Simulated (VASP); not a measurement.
# C in VASP: single point with RPBE

Aim: the single point of C with RPBE.

Everything below comes from runs of VASP 6.6.1. Logs are shortened: lines on timing, memory, paths and dates and some standing lists are left out, and cuts for length are marked.

### Step 1. The cell of the first run

The cell holds a sheet with vacuum, 2 atoms: a = 2.466 Å, b = 2.466 Å, c = 23.907 Å, α = 90.00°, β = 90.00°, γ = 120.00°.

### Step 2. Single point, RPBE

Contents of INCAR:

```
  PREC = Accurate
  ENCUT = 520
  EDIFF = 1E-6
  ISMEAR = 0
  SIGMA = 0.1
  LREAL = False
  LASPH = True
  NELM = 120
  ALGO = Normal
  ISIF = 2
  LWAVE = False
  LCHARG = True
  LDIPOL = True
  IDIPOL = 3
  DIPOL = 0.5 0.5 0.314
  GGA = RP
  LELF = True
  LVHAR = True
  LVACPOTAV = True
  NBANDS = 11
  ISYM = 0
  GGA_COMPAT = False
  NELMDL = -8
```

Contents of KPOINTS:

```
Automatic mesh
0
Gamma
  24 24 1
```

Contents of POSCAR:

```
C
1.0
    2.4664109972     -0.0000002899      0.0000000000
   -1.2332052476      2.1359747247      0.0000000000
    0.0000000000      0.0000000000     23.9071048000
C
2
Direct
    0.3333333333      0.6666666667      0.3137142729
    0.6666666667      0.3333333333      0.3137142729
```

Potentials or basis: VASP PAW PBE potentials, release 64 (C).

Started as:

```sh
> cat potpaw_PBE.64/C/POTCAR > POTCAR
> mpirun -np 1 vasp_std > vasp.out
```

OUTCAR:

```text
PREC = Accurate
   ENCUT = 520
   EDIFF = 1E-6
   ISMEAR = 0
   LREAL = False
   LASPH = True
   NELM = 120
   ISIF = 2
   GGA = RP
   ISYM = 0
   NELMDL = -8

 ion  position               nearest neighbor table
   1  0.333  0.667  0.314-   2 1.42   2 1.42   2 1.42
   2  0.667  0.333  0.314-   1 1.42   1 1.42   1 1.42

IMPORTANT INFORMATION: All symmetrisations will be switched off!
NOSYMM: (Re-)initialisation of all symmetry stuff for point group C_1.

----------------------------------------------------------------------------------------

                                     Primitive cell

  volume of cell :     125.9472

  direct lattice vectors                    reciprocal lattice vectors
     2.466410997 -0.000000290  0.000000000     0.405447457  0.234085135  0.000000000
    -1.233205248  2.135974725  0.000000000     0.000000055  0.468170366  0.000000000
     0.000000000  0.000000000 23.907104800     0.000000000  0.000000000  0.041828570

  length of vectors
     2.466410997  2.466410997 23.907104800     0.468170366  0.468170366  0.041828570

  position of ions in fractional coordinates (direct lattice)
     0.333333333  0.666666667  0.313714273
     0.666666667  0.333333333  0.313714273

  ion indices of the primitive-cell ions
   primitive index   ion index
                 1           1
                 2           2

----------------------------------------------------------------------------------------

 KPOINTS: Automatic mesh

Automatic generation of k-mesh.
 Grid dimensions read from file:
 generate k-points for:   24   24    1

 Generating k-lattice:

  Cartesian coordinates                     Fractional coordinates (reciprocal lattice)
     0.016893644  0.009753547  0.000000000     0.041666667 -0.000000000  0.000000000
     0.000000002  0.019507099  0.000000000     0.000000000  0.041666667  0.000000000
     0.000000000  0.000000000  0.041828570     0.000000000  0.000000000  1.000000000

  Length of vectors
     0.019507099  0.019507099  0.041828570

  Shift w.r.t. Gamma in fractional coordinates (k-lattice)
     0.000000000  0.000000000  0.000000000

 Subroutine IBZKPT returns following result:
 ===========================================

 Found    290 irreducible k-points:

 Following reciprocal coordinates:
            Coordinates               Weight
  0.000000  0.000000  0.000000      1.000000
  0.041667 -0.000000  0.000000      2.000000
  0.000000  0.041667  0.000000      2.000000
 -0.041667  0.041667  0.000000      2.000000
  0.083333 -0.000000  0.000000      2.000000
  0.000000  0.083333  0.000000      2.000000
[... 52 lines left out ...]
   ISMEAR =     0;   SIGMA  =   0.10  broadening in eV -4-tet -1-fermi 0-gaus
   EFERMI_NEDOS =   21; number of points for ismear=-14 and -15
   IALGO  =     38    algorithm
   IMIX   =      4    mixing-type and parameters
     AMIX     =   0.40;   BMIX     =  1.00
     AMIX_MAG =   1.60;   BMIX_MAG =  1.00
  volume/ion in A,a.u.               =      62.97       424.97
  Fermi-wavevector in a.u.,A,eV,Ry     =   0.653194  1.234357  5.805089  0.426662
  Thomas-Fermi vector in A             =   1.723356
   LORBIT       =      0    0 simple, 1 ext, 2 COOP (PROOUT), +10 PAW based schemes
   GGA     = RP    functional components
   LHFCALC =     F    Hartree Fock is set to
   AEXX    =    0.0000 exact exchange contribution
   IVDW    =     0    specifies the selected vdW correction
   LEPSILON=     F    determine dielectric tensor
   LRPA    =     F    only Hartree local field effects (RPA)
 non-spin polarized calculation
 Gauss-broadening in eV      SIGMA  =   0.10
  energy-cutoff  :      520.00
  volume of cell :      125.95
 maximum number of plane-waves:      3436
   NGX =  9   NGY =  9   NGZ = 89

 dipolmoment           0.000000      0.000000      0.000000 electrons x Angstroem

 number of electron       7.9999997 magnetization

 dipolmoment           0.000000      0.000000     -0.000000 electrons x Angstroem

 Free energy of the ion-electron system (eV)
  ---------------------------------------------------
  ext. energy  EPLUGINS =         0.00000000
  ---------------------------------------------------
  free energy    TOTEN  =       -17.63931935 eV

  energy without entropy =      -17.63892755  energy(sigma->0) =      -17.63912345

 E-fermi :  -2.8731     XC(G=0):  -1.8228

 val. band max:       -2.8731234865   @ k =   0.3333   0.3333   0.0000
 cond. band min:      -2.8731231203   @ k =   0.3333   0.3333   0.0000
 fundamental gap:      0.0000003662
 Fermi energy:        -2.8731233035

 k-point     1 :       0.0000    0.0000    0.0000
  band No.  band energies     occupation
      1     -22.4722      2.00000
      2     -10.4791      2.00000
      3      -5.9069      2.00000
      4      -5.9069      2.00000
      5       0.2436      0.00000
      6       0.9811      0.00000
      7       1.3292      0.00000
      8       1.8822      0.00000
      9       2.2694      0.00000
     10       3.3293      0.00000
     11       3.8276      0.00000
[... 309 lines left out ...]
 k-point    24 :       0.0000    0.3333    0.0000
  band No.  band energies     occupation
      1     -19.8822      2.00000
      2     -12.5452      2.00000
      3      -8.6559      2.00000
      4      -7.4909      2.00000
      5       2.0520      0.00000
      6       3.7990      0.00000
      7       4.6004      0.00000
      8       4.8033      0.00000
      9       4.9924      0.00000
     10       5.5224      0.00000
     11       5.9115      0.00000

 [... further k-points ...]

------------------------ aborting loop because EDIFF is reached ----------------------------------------

  FORCE on cell =-STRESS in cart. coord.  units (eV):
  Direction    XX          YY          ZZ          XY          YZ          ZX
  --------------------------------------------------------------------------------------
  -------------------------------------------------------------------------------------
  Total        0.6529086      0.6529064     -0.0118051      0.0000007     -0.0000000     -0.0000000
  in kB        8.3056661      8.3056379     -0.1501725      0.0000088     -0.0000000     -0.0000001
  external PRESSURE =       5.4870438 kB  Pullay stress =       0.0000000 kB

 VOLUME and BASIS-vectors are now :
 -----------------------------------------------------------------------------
  energy-cutoff  :      520.00
  volume of cell :      125.95
      direct lattice vectors                 reciprocal lattice vectors
     2.466410997 -0.000000290  0.000000000     0.405447457  0.234085135  0.000000000
    -1.233205248  2.135974725  0.000000000     0.000000055  0.468170366  0.000000000
     0.000000000  0.000000000 23.907104800     0.000000000  0.000000000  0.041828570

 POSITION                                       TOTAL-FORCE (eV/Angst)
 -----------------------------------------------------------------------------------
      0.00000      1.42398      7.50000         0.000002     -0.000001     -0.000000
      1.23321      0.71199      7.50000        -0.000002      0.000001      0.000000
 -----------------------------------------------------------------------------------
    total drift:                               -0.000000      0.000000     -0.000078

  FREE ENERGIE OF THE ION-ELECTRON SYSTEM (eV)
  ---------------------------------------------------
  free  energy   TOTEN  =       -17.6393193518 eV

  energy  without entropy=      -17.6389275535  energy(sigma->0) =      -17.63912345

 vacuum level on the upper side and lower side of the slab         1.254         1.254
```

stdout:

```text
POSCAR found type information on POSCAR C
 POSCAR found :  1 types and       2 ions
 scaLAPACK will be used
 -----------------------------------------------------------------------------
[... 23 lines left out ...]
|     Did not find any points to average over, which means that no vacuum     |
|     field-free region was found. Please increase the size of  your cell     |
|     in the dimension of the dipole correction to obtain accurate            |
|     workfunction values.                                                    |
|                                                                             |
 -----------------------------------------------------------------------------
```

It took 12 min on 1 thread of Oxide Virtual Turin-like, shared host; peak memory 0.42 GiB.

What came out:

```
Free energy            : -17.6393 eV
Band gap on the k mesh : zero (filled and empty bands touch)
```

Caveat: the PAW data sets were made with another functional, which shifts forces and pressure a little.
